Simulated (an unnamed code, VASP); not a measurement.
**Ba2SrRe: VASP beside the unnamed code**

```
CELL_PARAMETERS angstrom
4.26147 0.00000 0.00000
-2.13074 3.69054 0.00000
0.00000 0.00000 12.59987
ATOMIC_POSITIONS crystal
Ba 0.33333 0.66667 0.28391
Ba 0.33333 0.66667 0.71609
Sr 0.00000 0.00000 0.00000
Re 0.00000 0.00000 0.50000
```

Alike in both runs: task relaxation of cell and atoms; functional PBE; k mesh 6 × 6 × 2; occupations gaussian, width 0.1 eV; no spin polarisation.

```csv
,VASP,unnamed code
version,VASP 6.6.1,unnamed code
potentials or method,"VASP PAW PBE potentials, release 64 (Ba_sv, Sr_sv, Re_sv_GW)","scalar-relativistic, plane waves, PAW"
plane-wave cutoff (eV),560,420
valence electrons in the cell,45,45
```

The unnamed code gave:

| Quantity | Value |
| --- | --- |
| gap on the k mesh at the Fermi level, each at its own relaxed structure (eV) | none |
| relaxed volume (Å³/atom) | 41.93 |
| relaxed length of the cell vector where the two differ most in proportion (Å) | 12.000 |

Problem. Which values does VASP return?

Solution. gap on the k mesh at the Fermi level, each at its own relaxed structure (eV): none; relaxed volume (Å³/atom): 42.14; relaxed length of the cell vector where the two differ most in proportion (Å): 12.231.

A gap of «none» marks a metal or a gap that the smearing closes.

Neither program's run includes spin-orbit coupling.

How long it took:

|  | VASP | unnamed code |
| --- | --- | --- |
| wall time | not given | 95 s |
| run on | 1 core | 1 thread |
| processor | Intel Xeon Platinum 8488C (Sapphire Rapids) | Intel Xeon at 2.5 GHz (Skylake/Cascade Lake) |
| launch command | `mpirun -np 1 vasp_std > vasp.out` | `dft run input.yaml --threads 1 --pin off --max-ram 2560MiB --backend cpu --events-out ev --progress --plain --runs-dir out` |

Each time is that of a single run on a host shared with other jobs, which can slow it. The unnamed code's time covers its whole relaxation, of 6 steps. The unnamed code was a development build. These times show the scale of the cost.
